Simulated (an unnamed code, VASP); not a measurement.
One calculation of GaN, two programs

```
CELL_PARAMETERS angstrom
3.13989 0.00000 0.00000
-1.56994 2.71922 0.00000
0.00000 0.00000 5.11586
ATOMIC_POSITIONS crystal
Ga 0.66667 0.33333 0.49924
Ga 0.33333 0.66667 0.99924
N 0.66667 0.33333 0.87576
N 0.33333 0.66667 0.37576
```

Alike in both runs: task single point; functional PBE; k mesh 12 × 12 × 6; occupations gaussian, width 0.02 eV; no spin polarisation.

|  | VASP | unnamed code |
| --- | --- | --- |
| version | VASP 6.6.1 | unnamed code |
| potentials or method | VASP PAW PBE potentials, release 64 (Ga_d, N) | scalar-relativistic, plane waves, PAW |
| plane-wave cutoff (eV) | 520 | 420 |
| valence electrons in the cell | 36 | 36 |

|  | VASP | unnamed code | unnamed code less VASP |
| --- | --- | --- | --- |
| gap on the k mesh at the Fermi level (eV) | 2.21 | 2.20 | -0.011 |
| least direct gap on the mesh (eV) | 2.21 | 2.20 | -0.011 |
| pressure (GPa) | 14.9 | 15.0 | +0.06 |

Run times:

- unnamed code: 7.8 s of wall time on 1 thread of an Arm Neoverse V2, started by `dft run input.yaml --threads 1 --pin off --max-ram 2560MiB --backend cpu --events-out ev --progress --plain --runs-dir out`.

Each time is that of a single run on a host shared with other jobs, which can slow it. A time includes anything else that the run computed. The unnamed code was a development build. These times show the scale of the cost.
